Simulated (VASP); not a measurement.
# BN: single point with PBE+D3(BJ)

The system is BN.

```
B N
1.0
     2.49807    0.00000    0.00000
    -1.24903    2.16339    0.00000
     0.00000    0.00000    6.06157
B N
2 2
Direct
  0.33333 0.66667 0.25000
  0.66667 0.33333 0.75000
  0.33333 0.66667 0.75000
  0.66667 0.33333 0.25000
```

```json
{"Program": "VASP 6.6.1", "Task": "single point", "Functional": "PBE", "Dispersion": "D3(BJ)", "Potentials or basis": "VASP PAW PBE potentials, release 64 (B, N)", "Cutoff": "600 eV", "k mesh": "12 × 12 × 4", "Occupations": "gaussian, width 0.02 eV", "Spin": "no spin polarisation", "Dipole correction": "no", "Further INCAR settings": "ALGO = Normal; EDIFF = 1e-06; NBANDS = 16"}
```

```json
{"Pressure": "3.9 GPa", "Band gap on the k mesh": "4.11 eV (least direct gap 4.41 eV)", "Dispersion energy per atom": "-0.158 eV"}
```

Levels at points of the mesh, in eV from the valence-band top:
| k point | band 6 | band 7 | band 8 | band 9 | band 10 | band 11 |
| --- | --- | --- | --- | --- | --- | --- |
| (0.00, 0.00, 0.00) | -1.42 | -1.33 | -1.33 | 5.88 | 11.31 | 11.46 |
| (0.50, 0.00, 0.00) | -4.12 | -1.88 | -0.30 | 4.11 | 6.07 | 9.65 |
| (0.00, 0.00, 0.50) | -1.38 | -1.38 | -1.38 | 8.74 | 8.74 | 11.58 |
| (0.50, 0.00, 0.50) | -4.20 | -1.02 | -1.02 | 4.65 | 4.65 | 9.98 |

It took 26 s on 1 thread of Intel Xeon 8481C (shared host), peak memory 0.17 GiB.

Caveat: the cell stands under pressure. A k mesh can miss the band edges.
